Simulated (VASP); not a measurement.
# SrHfBr6 in VASP: notebook

SrHfBr6 is run at these levels: PBEsol; tasks: single point.

Program: VASP 6.6.1. These are calculated values, not measurements. Logs are shortened: lines on timing, memory, paths and dates and some standing lists are left out, and cuts for length are marked.

### 1 The cell of the first run

The typed cell holds 8 atoms: a = 6.888 Å, b = 6.887 Å, c = 7.490 Å, α = 62.62°, β = 89.98°, γ = 60.03°.

### 2 Single point, PBEsol

Input file INCAR:

```
SYSTEM = SrHfBr6
PREC = Accurate
ENCUT = 520
EDIFF = 1E-7
ISMEAR = -1
SIGMA = 0.03
LREAL = .False.
LASPH = .True.
NELM = 80
ALGO = Normal
ISIF = 2
LWAVE = .False.
LCHARG = .True.
GGA = PS
LELF = .True.
LVHAR = .True.
NBANDS = 41
```

Input file KPOINTS:

```
regular mesh
0
Gamma
  4 4 4
  0 0 0
```

Input file POSCAR:

```
SrHfBr6
1.0
    6.8875945502      0.0590422683     -0.0499186454
    3.3897148612      5.9942612685      0.1090745956
    0.0157773572      3.8321789746      6.4350879679
Sr Hf Br
1 1 6
Direct
    0.5000000000      0.0000000000      0.5000000000
    0.0000000000      0.0000000000      0.0000000000
    0.0491733082      0.1678538780      0.2333706072
    0.9508266918      0.8321461220      0.7666293928
    0.2172036971      0.1841575521      0.7667489152
    0.7827963029      0.8158424479      0.2332510848
    0.4008884023      0.5498126990      0.2331480433
    0.5991115977      0.4501873010      0.7668519567
```

Potentials or basis: VASP PAW PBE potentials, release 64 (Sr_sv, Hf_pv, Br).

On the command line:

```sh
$ cat potpaw_PBE.64/Sr_sv/POTCAR potpaw_PBE.64/Hf_pv/POTCAR potpaw_PBE.64/Br/POTCAR > POTCAR
$ mpirun -np 1 vasp_std > vasp.out
```

OUTCAR:

```text
SYSTEM = SrHfBr6
   PREC = Accurate
   ENCUT = 520
   EDIFF = 1E-7
   ISMEAR = -1
   LREAL = .False.
   LASPH = .True.
   NELM = 80
   ISIF = 2
   GGA = PS

 ion  position               nearest neighbor table
   1  0.500  0.000  0.500-   5 3.04   6 3.04   7 3.04   8 3.04   4 3.04   3 3.04
   2  0.000  0.000  0.000-   5 2.60   6 2.60   7 2.60   8 2.60   3 2.60   4 2.60
   3  0.049  0.168  0.233-   2 2.60   1 3.04
   4  0.951  0.832  0.767-   2 2.60   1 3.04
   5  0.217  0.184  0.767-   2 2.60   1 3.04
   6  0.783  0.816  0.233-   2 2.60   1 3.04
   7  0.401  0.550  0.233-   2 2.60   1 3.04
   8  0.599  0.450  0.767-   2 2.60   1 3.04

  LATTYP: Found a triclinic cell.
 ALAT       =     6.8871788319
 B/A-ratio  =     1.0001233688
 C/A-ratio  =     1.0874902409
 COS(alpha) =     0.0002655132
 COS(beta)  =     0.4599652185
 COS(gamma) =     0.4994921805

  Lattice vectors:

 A1 = (  -3.3897148612,  -5.9942612685,  -0.1090745956)
 A2 = (  -6.8875945502,  -0.0590422683,   0.0499186454)
 A3 = (  -0.0157773572,  -3.8321789746,  -6.4350879679)

Analysis of symmetry for initial positions (statically):
=====================================================================
 Subroutine PRICEL returns:
 Original cell was already a primitive cell.

 Routine SETGRP: Setting up the symmetry group for a
 triclinic supercell.

 Subroutine GETGRP returns: Found  2 space group operations
 (whereof  2 operations were pure point group operations)
 out of a pool of  2 trial point group operations.

The static configuration has the point symmetry S_2 .

Analysis of symmetry for dynamics (positions and initial velocities):
=====================================================================
 Subroutine PRICEL returns:
 Original cell was already a primitive cell.

 Routine SETGRP: Setting up the symmetry group for a
 triclinic supercell.

 Subroutine GETGRP returns: Found  2 space group operations
 (whereof  2 operations were pure point group operations)
 out of a pool of  2 trial point group operations.

The dynamic configuration has the point symmetry S_2 .

 Subroutine INISYM returns: Found  2 space group operations
 (whereof  2 operations are pure point group operations),
 and found     1 'primitive' translations

----------------------------------------------------------------------------------------

                                     Primitive cell

  volume of cell :     260.8688

  direct lattice vectors                    reciprocal lattice vectors
     6.887594550  0.059042268 -0.049918645     0.146263570 -0.083610576  0.049432586
     3.389714861  5.994261268  0.109074596    -0.002189757  0.169905564 -0.101175615
     0.015777357  3.832178975  6.435087968     0.001171721 -0.003528484  0.157496417

  length of vectors
     6.888028495  6.887178832  7.489739767     0.175577165  0.197760463  0.157540295

  position of ions in fractional coordinates (direct lattice)
     0.500000000  1.000000000  0.500000000
     0.000000000  0.000000000  0.000000000
     0.049173308  0.167853878  0.233370607
     0.950826692  0.832146122  0.766629393
     0.217203697  0.184157552  0.766748915
     0.782796303  0.815842448  0.233251085
     0.400888402  0.549812699  0.233148043
     0.599111598  0.450187301  0.766851957

  ion indices of the primitive-cell ions
   primitive index   ion index
                 1           1
                 2           2
                 3           3
                 4           4
                 5           5
                 6           6
                 7           7
                 8           8

----------------------------------------------------------------------------------------

 KPOINTS: regular mesh

Automatic generation of k-mesh.
 Grid dimensions read from file:
 generate k-points for:    4    4    4

 Generating k-lattice:

  Cartesian coordinates                     Fractional coordinates (reciprocal lattice)
     0.036565892 -0.020902644  0.012358146     0.250000000  0.000000000  0.000000000
    -0.000547439  0.042476391 -0.025293904    -0.000000000  0.250000000 -0.000000000
     0.000292930 -0.000882121  0.039374104     0.000000000 -0.000000000  0.250000000

  Length of vectors
     0.043894291  0.049440116  0.039385074

  Shift w.r.t. Gamma in fractional coordinates (k-lattice)
     0.000000000  0.000000000  0.000000000

 Subroutine IBZKPT returns following result:
 ===========================================

 Found     36 irreducible k-points:

 Following reciprocal coordinates:
            Coordinates               Weight
  0.000000  0.000000  0.000000      1.000000
  0.250000 -0.000000 -0.000000      2.000000
  0.500000 -0.000000 -0.000000      1.000000
  0.000000  0.250000  0.000000      2.000000
  0.250000  0.250000  0.000000      2.000000
  0.500000  0.250000  0.000000      2.000000
[... 16 lines left out ...]
 -0.000000 -0.250000  0.250000      2.000000
  0.250000 -0.250000  0.250000      2.000000
 [... further k-points ...]
   k-points           NKPTS =     36   k-points in BZ     NKDIM =     36   number of bands    NBANDS=     41
   number of dos      NEDOS =    301   number of ions     NIONS =      8
   total plane-waves  NPLWV = 163296
   dimension x,y,z NGX =    54 NGY =   54 NGZ =   56
   dimension x,y,z NGXF=   108 NGYF=  108 NGZF=  112
   ions per type =               1   1   6
   NGX,Y,Z   is equivalent  to a cutoff of  13.03, 13.03, 12.43 a.u.
   NGXF,Y,Z  is equivalent  to a cutoff of  26.07, 26.07, 24.86 a.u.
 SYSTEM =  SrHfBr6
   PREC   = accura    normal or accurate (medium, high low for compatibility)
   ISTART =      0    job   : 0-new  1-cont  2-samecut
   ICHARG =      2    charge: 1-file 2-atom 10-const
   ISPIN  =      1    spin polarized calculation?
   LNONCOLLINEAR =      F non collinear calculations
   LSORBIT =      F    spin-orbit coupling
   LASPH  =      T    aspherical Exc in radial PAW
   ENCUT  =  520.0 eV  38.22 Ry    6.18 a.u.  12.81 12.81 13.93*2*pi/ulx,y,z
   NELM   =     80;   NELMIN=  2; NELMDL= -5     # of ELM steps
   EDIFF  = 0.1E-06   stopping-criterion for ELM
   LREAL  =      F    real-space projection
   EDIFFG = 0.1E-05   stopping-criterion for IOM
   NSW    =      0    number of steps for IOM
   IBRION =     -1    ionic relax: 0-MD 1-quasi-New 2-CG
   NFREE  =      0    steps in history (QN), initial steepest desc. (CG)
   ISIF   =      2    stress and relaxation
   ISYM   =      2    0-nonsym 1-usesym 2-fastsym
   POTIM  = 0.5000    time-step for ionic-motion
   TEBEG  =    0.0;   TEEND  =   0.0 temperature during run
   PSTRESS=    0.0 pullay stress
   NELECT =      62.0000    total number of electrons
   NUPDOWN=      -1.0000    fix difference up-down
   EMIN   =  10.00;   EMAX   =-10.00  energy-range for DOS
   EFERMI =   0.00;   METHOD = LEGACY
   ISMEAR =    -1;   SIGMA  =   0.03  broadening in eV -4-tet -1-fermi 0-gaus
   EFERMI_NEDOS =   21; number of points for ismear=-14 and -15
   IALGO  =     38    algorithm
   IMIX   =      4    mixing-type and parameters
     AMIX     =   0.40;   BMIX     =  1.00
     AMIX_MAG =   1.60;   BMIX_MAG =  1.00
  volume/ion in A,a.u.               =      32.61       220.05
  Fermi-wavevector in a.u.,A,eV,Ry     =   1.014062  1.916300 13.991177  1.028322
  Thomas-Fermi vector in A             =   2.147268
   LORBIT       =      0    0 simple, 1 ext, 2 COOP (PROOUT), +10 PAW based schemes
   GGA     = PS    functional components
   LHFCALC =     F    Hartree Fock is set to
   AEXX    =    0.0000 exact exchange contribution
   IVDW    =     0    specifies the selected vdW correction
   LEPSILON=     F    determine dielectric tensor
   LRPA    =     F    only Hartree local field effects (RPA)
 non-spin polarized calculation
  energy-cutoff  :      520.00
  volume of cell :      260.87
 maximum number of plane-waves:      7050
 NGX is ok and might be reduce to    54

 number of electron      62.0000004 magnetization

 Free energy of the ion-electron system (eV)
  ---------------------------------------------------
  ext. energy  EPLUGINS =         0.00000000
  ---------------------------------------------------
  free energy    TOTEN  =       -36.51416759 eV

  energy without entropy =      -36.51416759  energy(sigma->0) =      -36.51416759

 E-fermi :   0.4474     XC(G=0):  -8.3562

 val. band max:       -0.2913362513   @ k =   0.0000   0.0000   0.0000
 cond. band min:       2.8409333644   @ k =   0.5000  -0.0000   0.5000
 fundamental gap:      3.1322696156
 Fermi energy:         0.4474407229

 k-point     1 :       0.0000    0.0000    0.0000
  band No.  band energies     occupation
      1     -33.9485      2.00000
      2     -30.7319      2.00000
      3     -30.7317      2.00000
      4     -30.7102      2.00000
      5     -16.0636      2.00000
      6     -16.0632      2.00000
[... 33 lines left out ...]
     40       6.6139      0.00000
     41       6.6159      0.00000

 k-point     2 :       0.2500   -0.0000   -0.0000
  band No.  band energies     occupation
      1     -33.9485      2.00000
      2     -30.7319      2.00000
      3     -30.7317      2.00000
      4     -30.7102      2.00000
      5     -16.0708      2.00000
      6     -16.0654      2.00000
[... 33 lines left out ...]
     40       6.2600      0.00000
     41       6.9790      0.00000

 k-point     3 :       0.5000   -0.0000   -0.0000
  band No.  band energies     occupation
      1     -33.9485      2.00000
      2     -30.7319      2.00000
      3     -30.7317      2.00000
      4     -30.7102      2.00000
      5     -16.0781      2.00000
      6     -16.0673      2.00000
[... 33 lines left out ...]
     40       6.3332      0.00000
     41       6.5346      0.00000

 k-point     4 :       0.0000    0.2500    0.0000
  band No.  band energies     occupation
      1     -33.9485      2.00000
      2     -30.7319      2.00000
      3     -30.7317      2.00000
      4     -30.7102      2.00000
      5     -16.0697      2.00000
      6     -16.0653      2.00000
[... 825 lines left out ...]
     40       6.5138      0.00000
     41       6.6257      0.00000

 k-point    23 :      -0.0000   -0.2500    0.2500
  band No.  band energies     occupation
      1     -33.9485      2.00000
      2     -30.7319      2.00000
      3     -30.7317      2.00000
      4     -30.7102      2.00000
      5     -16.0686      2.00000
      6     -16.0659      2.00000
[... 33 lines left out ...]
     40       6.3234      0.00000
     41       7.0548      0.00000

 k-point    24 :       0.2500   -0.2500    0.2500
  band No.  band energies     occupation
      1     -33.9485      2.00000
      2     -30.7319      2.00000
      3     -30.7318      2.00000
      4     -30.7102      2.00000
      5     -16.0713      2.00000
      6     -16.0694      2.00000
[... 33 lines left out ...]
     40       6.5141      0.00000
     41       6.6232      0.00000

 [... further k-points ...]
[... 5 lines left out ...]
  --------------------------------------------------------------------------------------
  -------------------------------------------------------------------------------------
  Total       -0.1681437     -0.1699077     -0.1626587      0.0028293     -0.0017542     -0.0128180
  in kB       -1.0326875     -1.0435214     -0.9990003      0.0173766     -0.0107737     -0.0787244
  external PRESSURE =      -1.0250697 kB  Pullay stress =       0.0000000 kB

 VOLUME and BASIS-vectors are now :
 -----------------------------------------------------------------------------
  energy-cutoff  :      520.00
  volume of cell :      260.87
      direct lattice vectors                 reciprocal lattice vectors
     6.887594550  0.059042268 -0.049918645     0.146263570 -0.083610576  0.049432586
     3.389714861  5.994261268  0.109074596    -0.002189757  0.169905564 -0.101175615
     0.015777357  3.832178975  6.435087968     0.001171721 -0.003528484  0.157496417

 POSITION                                       TOTAL-FORCE (eV/Angst)
 -----------------------------------------------------------------------------------
      3.45169      1.94561      3.19258        -0.000000      0.000000      0.000000
      0.00000      0.00000      0.00000        -0.000000      0.000000      0.000000
      0.91134      1.90338      1.51761        -0.026483     -0.035232     -0.035653
      9.38174      7.98210      4.97663         0.026483      0.035232      0.035653
      2.13235      4.05503      4.94334        -0.042842      0.005646      0.034261
      8.16074      5.83045      1.55090         0.042842     -0.005646     -0.034261
      4.62854      4.21286      1.54029        -0.016961      0.042163     -0.033609
      5.66454      5.67263      4.95396         0.016961     -0.042163      0.033609
 -----------------------------------------------------------------------------------
    total drift:                                0.000000      0.000000      0.000000

  FREE ENERGIE OF THE ION-ELECTRON SYSTEM (eV)
  ---------------------------------------------------
  free  energy   TOTEN  =       -36.5141675911 eV

  energy  without entropy=      -36.5141675911  energy(sigma->0) =      -36.51416759
```

Run time: 9 min. Hardware: 1 thread of Intel Xeon 8481C, shared host; peak memory 0.62 GiB.

What came out:

| Item | Value |
| --- | --- |
| Free energy | -36.5142 eV |
| Pressure | -0.1 GPa |
| Largest force | 0.057 eV/Å |
| Band gap on the k mesh | 3.13 eV (least direct gap 3.19 eV) |

Forces on the atoms (eV/Å):
```
Sr   0.000  0.000  0.000
Hf   0.000  0.000  0.000
Br  -0.026 -0.035 -0.036
Br   0.026  0.035  0.036
Br  -0.043  0.006  0.034
Br   0.043 -0.006 -0.034
Br  -0.017  0.042 -0.034
Br   0.017 -0.042  0.034
```

Caveat: the PAW data sets were made with another functional, which shifts forces and pressure a little; spin-orbit coupling is left out, which moves the levels of the heavy elements.

### 3 Single point, PBEsol

Input file INCAR:

```
PREC     = Accurate       # precision mode
ENCUT    = 520            # plane-wave cutoff, eV
EDIFF    = 1E-7           # SCF threshold, eV
ISMEAR   = -1             # smearing method
SIGMA    = 0.05           # smearing width, eV
LREAL    = False          # projectors in reciprocal space
LASPH    = True           # aspherical terms in the spheres
NELM     = 100            # most SCF steps
ALGO     = Normal         # electronic algorithm
ISIF     = 2              # what is computed and relaxed
LWAVE    = False          # write WAVECAR
LCHARG   = True           # write CHGCAR
GGA      = PS             # functional
LELF     = True           # ELF
LVHAR    = True         
NBANDS   = 41             # bands
```

Input file KPOINTS:

```
regular mesh
0
Gamma
  4 4 4
```

Input file POSCAR:

```
SrHfBr6
1.0
    6.9026752441      0.0633218113     -0.0610854783
    3.4005874300      5.9851525834      0.0993976506
    0.0080631992      3.8205787922      6.4327063485
Sr Hf Br
1 1 6
Direct
    0.4978758613      0.0016930949      0.4995435873
   -0.0021278496      0.0017182873     -0.0004708662
    0.0467247129      0.1703367747      0.2329828522
    0.9489079104      0.8332767502      0.7659539277
    0.2146777345      0.1848443267      0.7668579526
    0.7812072592      0.8185141144      0.2322878659
    0.3991073132      0.5509538760      0.2328586897
    0.5966497360      0.4524831230      0.7660680473
```

Potentials or basis: VASP PAW PBE potentials, release 64 (Sr_sv, Hf_pv, Br).

On the command line:

```sh
$ cat potpaw_PBE.64/Sr_sv/POTCAR potpaw_PBE.64/Hf_pv/POTCAR potpaw_PBE.64/Br/POTCAR > POTCAR
$ mpirun -np 1 vasp_std > vasp.out
```

Wall time 9 min (1 thread of Intel Xeon 8481C, shared host); peak memory 0.61 GiB.

Results (log left out):

| Item | Value |
| --- | --- |
| Free energy | -36.5141 eV |
| Pressure | -0.1 GPa |
| Largest force | 0.058 eV/Å |
| Band gap on the k mesh | 3.13 eV (least direct gap 3.19 eV) |

Forces in eV/Å, atoms in the order of the input:
```
Sr  -0.001  0.001 -0.001
Hf   0.001  0.000 -0.001
Br  -0.027 -0.036 -0.035
Br   0.028  0.036  0.036
Br  -0.043  0.007  0.034
Br   0.042 -0.007 -0.034
Br  -0.017  0.043 -0.033
Br   0.017 -0.043  0.033
```

Levels at points of the mesh, in eV from the valence-band top:
```csv
k point,band 28,band 29,band 30,band 31,band 32,band 33,band 34,band 35
"(0.00, 0.00, 0.00)",-0.34,-0.09,-0.08,0.00,3.19,3.26,3.26,4.82
"(0.50, 0.00, 0.00)",-0.43,-0.27,-0.17,-0.09,3.23,3.38,3.65,5.53
"(0.00, 0.50, 0.00)",-0.52,-0.38,-0.23,-0.20,3.13,3.21,3.50,4.92
"(0.50, 0.50, 0.00)",-0.43,-0.27,-0.17,-0.09,3.23,3.38,3.65,5.53
"(0.00, 0.00, 0.50)",-0.26,-0.25,-0.12,-0.11,3.41,3.53,3.53,5.69
"(0.50, 0.00, 0.50)",-0.52,-0.38,-0.22,-0.20,3.13,3.21,3.50,4.92
"(0.00, 0.50, 0.50)",-0.43,-0.26,-0.18,-0.10,3.23,3.37,3.65,5.53
"(0.50, 0.50, 0.50)",-0.52,-0.38,-0.23,-0.20,3.13,3.21,3.50,4.91
```

Caveat: the PAW data sets were made with another functional, which shifts forces and pressure a little; spin-orbit coupling is left out, which moves the levels of the heavy elements. A k mesh can miss the band edges.
